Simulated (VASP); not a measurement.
Set up this calculation in VASP 6.6.1, as the native input.

| Quantity | Value |
| --- | --- |
| Task | single point |
| Functional | PBE |
| Potentials or basis | VASP PAW PBE potentials, release 64 (Cr_pv) |
| Cutoff | 500 eV |
| k mesh | 10 × 10 × 10 |
| Occupations | gaussian, width 0.1 eV |
| Spin | no spin polarisation |
| Dipole correction | no |
| Further INCAR settings | ALGO = Normal; EDIFF = 1e-06; NBANDS = 12 |

The structure of Cr lies in POSCAR:

```
Cr
1.0
   -1.4244740815      1.4244740815      1.4244740815
    1.4244740815     -1.4244740815      1.4244740815
    1.4244740815      1.4244740815     -1.4244740815
Cr
1
Direct
    0.0000000000      0.0000000000      0.0000000000
```

These files were run (other wordings do the same):

INCAR

```
PREC = Accurate
ENCUT = 500
EDIFF = 1E-6
ISMEAR = 0
SIGMA = 0.1
LREAL = False
LASPH = True
NELM = 120
ALGO = Normal
ISIF = 2
LWAVE = False
LCHARG = True
GGA = PE
LELF = True
LVHAR = True
NBANDS = 12
GGA_COMPAT = False
```

KPOINTS

```
Automatic mesh
0
Gamma
  10 10 10
```

Potentials or basis: VASP PAW PBE potentials, release 64 (Cr_pv).

Command:

```bash
$ cat potpaw_PBE.64/Cr_pv/POTCAR > POTCAR
$ mpirun -np 1 vasp_std > vasp.out
```

Results of the run:

```yaml
Pressure: -0.5 GPa
Band_gap_on_the_k_mesh: zero (band 6 reaches 13.37 eV, above the bottom of band 7 at 10.03 eV)
```

Caveat: the run has no spin polarisation.

Wall time 4.1 s on 1 thread of Intel Xeon 6975P-C, on a shared host, peak memory 0.12 GiB.
